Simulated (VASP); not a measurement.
# Ba in VASP: further runs, part 2 of 2

VASP 6.6.1. The steps go on from the part before.

### 4 Single point, PBEsol (strained)

Contents of INCAR:

```
SYSTEM = Ba
ALGO = Normal ; EDIFF = 1E-6
ENCUT = 500 ; GGA = PS
GGA_COMPAT = .FALSE. ; ISIF = 2
ISMEAR = 0 ; LASPH = .TRUE.
LCHARG = .FALSE. ; LREAL = .FALSE.
LWAVE = .FALSE. ; NBANDS = 11
NELM = 120 ; PREC = Accurate
SIGMA = 0.1
```

Contents of KPOINTS:

```
k-points
0
G
  10 10 10
  0 0 0
```

Contents of POSCAR:

```
Ba
1.0
    4.1036915921      0.0000000000      0.0000000000
    0.0000000000      3.8686285397      0.0000000000
    0.0000000000      0.0000000000      3.8686285397
Ba
1
Direct
    0.0000000000      0.0000000000      0.0000000000
```

Potentials or basis: VASP PAW PBE potentials, release 64 (Ba_sv).

Started as:

```
$ cat potpaw_PBE.64/Ba_sv/POTCAR > POTCAR
$ mpirun -np 1 vasp_std > vasp.out
```

OUTCAR:

```text
SYSTEM = Ba
   EDIFF = 1E-6
   ENCUT = 500
   GGA = PS
   ISIF = 2
   ISMEAR = 0
   LASPH = .TRUE.
   LREAL = .FALSE.
   NELM = 120
   PREC = Accurate

 ion  position               nearest neighbor table
   1  0.000  0.000  0.000-

  LATTYP: Found a simple tetragonal cell.
 ALAT       =     3.8686285397
 C/A-ratio  =     1.0607613396

  Lattice vectors:

 A1 = (   0.0000000000,   3.8686285397,   0.0000000000)
 A2 = (   0.0000000000,   0.0000000000,   3.8686285397)
 A3 = (   4.1036915921,   0.0000000000,   0.0000000000)

Analysis of symmetry for initial positions (statically):
=====================================================================
 Subroutine PRICEL returns:
 Original cell was already a primitive cell.

 Routine SETGRP: Setting up the symmetry group for a
 simple tetragonal supercell.

 Subroutine GETGRP returns: Found 16 space group operations
 (whereof 16 operations were pure point group operations)
 out of a pool of 16 trial point group operations.

The static configuration has the point symmetry D_4h.

[... 163 lines left out ...]
 fundamental gap:      0.0049213165
 Fermi energy:         1.5549435583

 k-point     1 :       0.0000    0.0000    0.0000
  band No.  band energies     occupation
      1     -27.5776      2.00000
      2     -12.4808      2.00000
      3     -12.3316      2.00000
      4     -12.3316      2.00000
      5      -1.0520      2.00000
      6       1.5313      1.26194
      7       1.5508      1.04650
      8       6.3478      0.00000
      9       6.3478      0.00000
     10       6.7199      0.00000
     11       8.5347      0.00000
[... 309 lines left out ...]
 k-point    24 :       0.5000    0.3000    0.0000
  band No.  band energies     occupation
      1     -27.4911      2.00000
      2     -12.9312      2.00000
      3     -12.8389      2.00000
      4     -12.2366      2.00000
      5       1.0739      2.00000
      6       1.6554      0.15535
      7       3.6490      0.00000
      8       4.5874      0.00000
      9       4.8467      0.00000
     10       5.2455      0.00000
     11       7.5903      0.00000

 [... further k-points ...]

------------------------ aborting loop because EDIFF is reached ----------------------------------------

  FORCE on cell =-STRESS in cart. coord.  units (eV):
  Direction    XX          YY          ZZ          XY          YZ          ZX
  --------------------------------------------------------------------------------------
  -------------------------------------------------------------------------------------
  Total       -0.6029838     -0.0094600     -0.0094600      0.0000000      0.0000000     -0.0000000
  in kB      -15.7299539     -0.2467821     -0.2467821      0.0000000      0.0000000     -0.0000000
  external PRESSURE =      -5.4078394 kB  Pullay stress =       0.0000000 kB

 VOLUME and BASIS-vectors are now :
 -----------------------------------------------------------------------------
  energy-cutoff  :      500.00
  volume of cell :       61.42
      direct lattice vectors                 reciprocal lattice vectors
     4.103691592  0.000000000  0.000000000     0.243683030  0.000000000  0.000000000
     0.000000000  3.868628540  0.000000000     0.000000000  0.258489537  0.000000000
     0.000000000  0.000000000  3.868628540     0.000000000  0.000000000  0.258489537

 POSITION                                       TOTAL-FORCE (eV/Angst)
 -----------------------------------------------------------------------------------
      0.00000      0.00000      0.00000         0.000000      0.000000      0.000000
 -----------------------------------------------------------------------------------
    total drift:                                0.000000      0.000000     -0.000000

  FREE ENERGIE OF THE ION-ELECTRON SYSTEM (eV)
  ---------------------------------------------------
  free  energy   TOTEN  =        -1.8270945605 eV

  energy  without entropy=       -1.8224311326  energy(sigma->0) =       -1.82476285
```

OSZICAR:

```text
N       E                     dE             d eps       ncg     rms          rms(c)
DAV:   1     0.545154296548E+02    0.54515E+02   -0.41840E+03  2772   0.727E+02
DAV:   2     0.836681496965E+00   -0.53679E+02   -0.52352E+02  3318   0.137E+02
DAV:   3    -0.174917093330E+01   -0.25859E+01   -0.25667E+01  3543   0.311E+01
DAV:   4    -0.183187358921E+01   -0.82703E-01   -0.82534E-01  3583   0.505E+00
DAV:   5    -0.183437565689E+01   -0.25021E-02   -0.25010E-02  3816   0.676E-01    0.189E+00
DAV:   6    -0.182918701964E+01    0.51886E-02   -0.93976E-03  3555   0.695E-01    0.110E+00
DAV:   7    -0.182697369113E+01    0.22133E-02   -0.14909E-02  3570   0.917E-01    0.636E-02
DAV:   8    -0.182708569433E+01   -0.11200E-03   -0.54373E-04  3482   0.146E-01    0.224E-02
DAV:   9    -0.182709480454E+01   -0.91102E-05   -0.20392E-05  3678   0.291E-02    0.458E-03
DAV:  10    -0.182709456055E+01    0.24400E-06   -0.32179E-06  3477   0.871E-03
   1 F= -.18270946E+01 E0= -.18247628E+01  d E =-.466343E-02
```

stdout:

```text
POSCAR found type information on POSCAR Ba
 POSCAR found :  1 types and       1 ions
 scaLAPACK will be used
 -----------------------------------------------------------------------------
|                                                                             |
|                                                                             |
|     You enforced a specific xc type in the INCAR file but a different       |
|     I HOPE YOU KNOW WHAT YOU ARE DOING!                                     |
|                                                                             |
 -----------------------------------------------------------------------------

 LDA part: xc-table for (Slater+PW92), standard interpolation
 POSCAR, INCAR and KPOINTS ok, starting setup
 FFT: planning ... GRIDC
 FFT: planning ... GRID_SOFT
 FFT: planning ... GRID
 WAVECAR not read
 entering main loop
```

It took 38 s on 1 thread of Intel Xeon 8481C, shared host; peak memory 0.21 GiB.

Results:

| Quantity | Value |
| --- | --- |
| Free energy | -1.8271 eV |
| Pressure | -0.5 GPa |
| Band gap on the k mesh | zero (bands 5 and 6 overlap by 0.11 eV) |

Levels at points of the mesh, in eV from the Fermi level:
```csv
k point,band 2,band 3,band 4,band 5,band 6,band 7,band 8,band 9
"(0.00, 0.00, 0.00)",-14.04,-13.89,-13.89,-2.61,-0.02,0.00,4.79,4.79
"(0.50, 0.00, 0.00)",-14.57,-13.84,-13.84,-0.93,0.40,0.63,2.96,2.96
"(0.00, 0.50, 0.00)",-14.73,-13.95,-13.81,-0.65,0.65,0.91,2.19,2.74
"(0.50, 0.50, 0.00)",-14.66,-14.44,-13.76,-0.97,0.53,3.12,3.24,3.31
"(0.00, 0.50, 0.50)",-14.61,-14.61,-13.87,-1.08,0.90,2.77,2.77,3.56
"(0.50, 0.50, 0.50)",-14.54,-14.54,-14.33,-0.32,0.08,0.08,3.98,6.24
```

Caveat: the cell differs from its parent crystal (strained); the PAW data sets were made with another functional, which shifts forces and pressure a little; spin-orbit coupling is left out, which moves the levels of the heavy elements.

### 5 Single point, PBEsol+D3(BJ)

This run uses another cell than the first one, of 66.36 Å³/atom.

Contents of INCAR:

```
SYSTEM = Ba
ALGO = Normal
EDIFF = 1E-6
ENCUT = 500
GGA = PS
GGA_COMPAT = .False.
ISIF = 2
ISMEAR = 0
IVDW = 12
LASPH = .True.
LCHARG = .False.
LREAL = .False.
LWAVE = .False.
NBANDS = 11
NELM = 120
PREC = Accurate
SIGMA = 0.1
```

Contents of KPOINTS:

```
k-points
0
Gamma
  12 12 12
  0 0 0
```

Contents of POSCAR:

```
Ba
1.0
    4.0485693064      0.0000000000      0.0000000000
    0.0000000000      4.0485693064      0.0000000000
    0.0000000000      0.0000000000      4.0485693064
Ba
1
Direct
    0.0000000000      0.0000000000      0.0000000000
```

Potentials or basis: VASP PAW PBE potentials, release 64 (Ba_sv).

Started as:

```
$ cat potpaw_PBE.64/Ba_sv/POTCAR > POTCAR
$ mpirun -np 1 vasp_std > vasp.out
```

OUTCAR:

```text
SYSTEM = Ba
   EDIFF = 1E-6
   ENCUT = 500
   GGA = PS
   ISIF = 2
   ISMEAR = 0
   IVDW = 12
   LASPH = .True.
   LREAL = .False.
   NELM = 120
   PREC = Accurate
 IVDW          = 12

 ion  position               nearest neighbor table
   1  0.000  0.000  0.000-

  LATTYP: Found a simple cubic cell.
 ALAT       =     4.0485693064

  Lattice vectors:

 A1 = (   4.0485693064,   0.0000000000,   0.0000000000)
 A2 = (   0.0000000000,   4.0485693064,   0.0000000000)
 A3 = (   0.0000000000,   0.0000000000,   4.0485693064)

Analysis of symmetry for initial positions (statically):
=====================================================================
 Subroutine PRICEL returns:
 Original cell was already a primitive cell.

 Routine SETGRP: Setting up the symmetry group for a
 simple cubic supercell.

 Subroutine GETGRP returns: Found 48 space group operations
 (whereof 48 operations were pure point group operations)
 out of a pool of 48 trial point group operations.

The static configuration has the point symmetry O_h .

Analysis of symmetry for dynamics (positions and initial velocities):
=====================================================================
 Subroutine PRICEL returns:
 Original cell was already a primitive cell.

 Routine SETGRP: Setting up the symmetry group for a
 simple cubic supercell.

 Subroutine GETGRP returns: Found 48 space group operations
 (whereof 48 operations were pure point group operations)
 out of a pool of 48 trial point group operations.

The dynamic configuration has the point symmetry O_h .

 Subroutine INISYM returns: Found 48 space group operations
 (whereof 48 operations are pure point group operations),
 and found     1 'primitive' translations

----------------------------------------------------------------------------------------

                                     Primitive cell

  volume of cell :      66.3597

  direct lattice vectors                    reciprocal lattice vectors
     4.048569306  0.000000000  0.000000000     0.247000835  0.000000000  0.000000000
[... 112 lines left out ...]
   IVDW    =    12    specifies the selected vdW correction
   LEPSILON=     F    determine dielectric tensor
   LRPA    =     F    only Hartree local field effects (RPA)
 non-spin polarized calculation
 Gauss-broadening in eV      SIGMA  =   0.10
  energy-cutoff  :      500.00
  volume of cell :       66.36
 maximum number of plane-waves:      1743
 NGX is ok and might be reduce to    30

 number of electron      10.0000000 magnetization

 number of electron       9.9999999 magnetization

 Free energy of the ion-electron system (eV)
  ---------------------------------------------------
  ext. energy  EPLUGINS =         0.00000000
  ---------------------------------------------------
  free energy    TOTEN  =        -1.81675477 eV

  energy without entropy =       -1.81417937  energy(sigma->0) =       -1.81546707

 E-fermi :   1.3104     XC(G=0):  -7.3225

 val. band max:        1.2680890293   @ k =   0.5000   0.2500   0.0000
 cond. band min:       1.3209723539   @ k =   0.5000   0.5000   0.5000
 fundamental gap:      0.0528833245
 Fermi energy:         1.3104175285

 k-point     1 :       0.0000    0.0000    0.0000
  band No.  band energies     occupation
      1     -27.9130      2.00000
      2     -12.7868      2.00000
      3     -12.7868      2.00000
      4     -12.7868      2.00000
      5      -1.2797      2.00000
      6       1.3521      0.55523
      7       1.3521      0.55523
      8       5.8475      0.00000
      9       5.8475      0.00000
     10       5.8475      0.00000
     11       8.4717      0.00000
[... 309 lines left out ...]
 k-point    24 :       0.4167    0.3333    0.0000
  band No.  band energies     occupation
      1     -27.8390      2.00000
      2     -13.2719      2.00000
      3     -13.1604      2.00000
      4     -12.6989      2.00000
      5       0.7569      2.00000
      6       1.5505      0.00069
      7       3.5036      0.00000
      8       4.0065      0.00000
      9       4.1981      0.00000
     10       4.5579      0.00000
     11       7.2121      0.00000

 [... further k-points ...]

------------------------ aborting loop because EDIFF is reached ----------------------------------------

 Edisp (eV)   -0.23922

 E8    (eV) :    -0.1887

  FORCE on cell =-STRESS in cart. coord.  units (eV):
  Direction    XX          YY          ZZ          XY          YZ          ZX
  --------------------------------------------------------------------------------------
  -------------------------------------------------------------------------------------
  Total      -0.66053    -0.66053    -0.66053     0.00000     0.00000     0.00000
  in kB     -15.94772   -15.94772   -15.94772     0.00000     0.00000     0.00000
  external pressure =      -15.95 kB  Pullay stress =        0.00 kB

 VOLUME and BASIS-vectors are now :
 -----------------------------------------------------------------------------
  energy-cutoff  :      500.00
  volume of cell :       66.36
      direct lattice vectors                 reciprocal lattice vectors
     4.048569306  0.000000000  0.000000000     0.247000835  0.000000000  0.000000000
     0.000000000  4.048569306  0.000000000     0.000000000  0.247000835  0.000000000
     0.000000000  0.000000000  4.048569306     0.000000000  0.000000000  0.247000835

 POSITION                                       TOTAL-FORCE (eV/Angst)
 -----------------------------------------------------------------------------------
      0.00000      0.00000      0.00000         0.000000      0.000000      0.000000
 -----------------------------------------------------------------------------------
    total drift:                               -0.000000      0.000000     -0.000000

  FREE ENERGIE OF THE ION-ELECTRON SYSTEM (eV)
  ---------------------------------------------------
  free  energy   TOTEN  =        -2.0559722839 eV

  energy  without entropy=       -2.0533968785  energy(sigma->0) =       -2.05468458
```

OSZICAR:

```text
N       E                     dE             d eps       ncg     rms          rms(c)
DAV:   1     0.549412820953E+02    0.54941E+02   -0.41394E+03  1848   0.722E+02
DAV:   2     0.102269274853E+01   -0.53919E+02   -0.52533E+02  2227   0.136E+02
DAV:   3    -0.173836014131E+01   -0.27611E+01   -0.27418E+01  2402   0.318E+01
DAV:   4    -0.181488784319E+01   -0.76528E-01   -0.76300E-01  2382   0.487E+00
DAV:   5    -0.181748979153E+01   -0.26019E-02   -0.26010E-02  2608   0.711E-01    0.169E+00
DAV:   6    -0.181689026898E+01    0.59952E-03   -0.52226E-03  2516   0.609E-01    0.990E-01
DAV:   7    -0.181661009748E+01    0.28017E-03   -0.98960E-03  2298   0.859E-01    0.587E-02
DAV:   8    -0.181675671150E+01   -0.14661E-03   -0.42698E-04  2622   0.132E-01    0.237E-02
DAV:   9    -0.181675502030E+01    0.16912E-05   -0.81742E-06  2216   0.244E-02    0.230E-03
DAV:  10    -0.181675477292E+01    0.24738E-06   -0.61857E-07  1596   0.481E-03
   1 F= -.20559723E+01 E0= -.20546846E+01  d E =-.257541E-02
```

stdout:

```text
POSCAR found type information on POSCAR Ba
 POSCAR found :  1 types and       1 ions
 scaLAPACK will be used
 -----------------------------------------------------------------------------
|                                                                             |
|                                                                             |
|     You enforced a specific xc type in the INCAR file but a different       |
|     I HOPE YOU KNOW WHAT YOU ARE DOING!                                     |
|                                                                             |
 -----------------------------------------------------------------------------

 LDA part: xc-table for (Slater+PW92), standard interpolation
 POSCAR, INCAR and KPOINTS ok, starting setup
 FFT: planning ... GRIDC
 FFT: planning ... GRID_SOFT
 FFT: planning ... GRID
 WAVECAR not read
 entering main loop
```

It took 17 s on 1 thread of Intel Xeon 8481C, shared host; peak memory 0.21 GiB.

Results:

```
Free energy                : -2.0560 eV
Pressure                   : -1.6 GPa
Band gap on the k mesh     : zero (bands 5 and 6 overlap by 0.11 eV)
Dispersion energy per atom : -0.239 eV
```

Caveat: three body term missing; the PAW data sets were made with another functional, which shifts forces and pressure a little; spin-orbit coupling is left out, which moves the levels of the heavy elements.

### 6 Summary

```csv
level,potentials or basis,cell,k mesh,gap on the mesh (eV),pressure (GPa)
PBEsol,"VASP PAW PBE potentials, release 64 (Ba_sv)","a = 4.016 Å, 1 atom",12 × 12 × 12,none,-0.9
LDA,"VASP PAW LDA potentials, release 64 (Ba_sv)","a = 4.108 Å, 1 atom",12 × 12 × 12,none,-1.6
PBEsol,"VASP PAW PBE potentials, release 64 (Ba_sv)","a = 4.104, b = 3.869, c = 3.869 Å, 1 atom",10 × 10 × 10,none,-0.5
PBEsol+D3(BJ),"VASP PAW PBE potentials, release 64 (Ba_sv)","a = 4.049 Å, 1 atom",12 × 12 × 12,none,-1.6
```

Alike in all rows: task single point; no spin polarisation; cutoff (eV) 500; smearing gaussian 0.1 eV.

Caveats: spin-orbit coupling is left out, which moves the levels of the heavy elements; the PAW data sets were made with another functional, which shifts forces and pressure a little (at least some runs); three body term missing (at least some runs).

Absolute energies hang on the potentials; compare differences alone.

The gap in the log of VASP goes by the Fermi energy; the results here count the filled bands.